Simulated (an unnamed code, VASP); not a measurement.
**Two plane-wave programs on Pd**

```
CELL_PARAMETERS angstrom
-3.21445 3.21445 3.21445
3.21445 -3.21445 3.21445
3.21445 3.21445 -3.21445
ATOMIC_POSITIONS crystal
Pd 0.20600 0.20600 0.20600
Pd 0.50000 0.00000 0.29400
Pd 0.29400 0.50000 0.00000
Pd 0.00000 0.29400 0.50000
Pd 0.79400 0.79400 0.79400
Pd 0.50000 0.00000 0.70600
Pd 0.70600 0.50000 0.00000
Pd 0.00000 0.70600 0.50000
```

Alike in both runs: task relaxation of cell and atoms; functional PBE; k mesh 4 × 4 × 4; occupations gaussian, width 0.1 eV; no spin polarisation.

```csv
,VASP,unnamed code
version,VASP 6.6.1,unnamed code
potentials or method,"VASP PAW PBE potentials, release 64 (Pd), cutoff 600 eV","scalar-relativistic, plane waves, PAW"
valence electrons in the cell,80,144
```

|  | VASP | unnamed code | unnamed code less VASP |
| --- | --- | --- | --- |
| gap on the k mesh at the Fermi level, each at its own relaxed structure (eV) | none | none | - |
| relaxed volume (Å³/atom) | 20.45 | 20.39 | -0.061 |
| relaxed cell length with the largest relative difference (Å) | 5.968 | 5.962 | -0.0060 |

A gap of «none» marks a metal or a gap that the smearing closes. VASP's potentials hold 80 valence electrons a cell and the unnamed code's 144, so a difference there can come from the potentials and not from the codes.

Noted on VASP's run: the volume moved by over 15 %.
